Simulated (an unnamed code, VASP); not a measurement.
# Ba in VASP and in the unnamed code

File INCAR:

```
PREC = Accurate
ENCUT = 520
EDIFF = 1E-6
ISMEAR = 0
SIGMA = 0.1
LREAL = F
LASPH = T
NELM = 150
ALGO = Fast
ISIF = 2
LWAVE = F
LCHARG = F
MAGMOM = 0 0 0
LORBIT = 11
LSORBIT = T
GGA_COMPAT = F
LORBMOM = T
GGA = RP
IVDW = 12
NBANDS = 21
```

File KPOINTS:

```
regular mesh
0
Gamma
  6 6 6
```

POSCAR

```
Ba
1.0
   -2.5065000000      2.5065000000      2.5065000000
    2.5065000000     -2.5065000000      2.5065000000
    2.5065000000      2.5065000000     -2.5065000000
Ba
1
Direct
    0.0000000000      0.0000000000      0.0000000000
```

File input.yaml:

```yaml
crystal:
  lattice:
    - [-2.5065, 2.5065, 2.5065]
    - [2.5065, -2.5065, 2.5065]
    - [2.5065, 2.5065, -2.5065]
  atoms:
    - { symbol: Ba, position: [0.0, 0.0, 0.0] }
kpoints:
  mp_grid: { grid: [6, 6, 6] }
scf:
  occupations: { method: gaussian, width: 0.1 }
hamiltonian:
  xc: rpbe
  dispersion: d3bj
  pseudopotentials: { kind: all_electron, lapw: { basis_error: 0.002 } }
magnetization:
  noncollinear: true
  spin_orbit: true
output:
  forces: true
  stress: true
  eigenvalues: true
```

Alike in both runs: task single point; functional RPBE; dispersion D3(BJ); k mesh 6 × 6 × 6; occupations gaussian, width 0.1 eV; non-collinear spin, spin-orbit coupling.

|  | VASP | unnamed code |
| --- | --- | --- |
| version | VASP 6.6.1 | unnamed code |
| potentials or method | VASP PAW PBE potentials, release 64 (Ba_sv), cutoff 520 eV | all-electron LAPW, relativistic spinors |

```csv
,VASP,unnamed code,unnamed code less VASP
pressure (GPa),-5.6,-5.6,-0.04
```

VASP's potentials were made for PBE, not for RPBE. The unnamed code ran all-electron here, and VASP with PAW potentials.

Noted on the unnamed code's run: the k mesh is thin for a metal, which can move the energy by tens of meV per atom.

Run times:

- unnamed code: 5.9 s of wall time on 1 thread of an Intel Xeon Platinum 8488C (Sapphire Rapids), started by `dft run input.yaml --threads 1 --pin off --max-ram 2560MiB --backend cpu --events-out ev --progress --plain --runs-dir out`.

Each time is that of a single run on a host shared with other jobs, which can slow it. A run may also have computed things that aren't shown. The unnamed code was a development build.
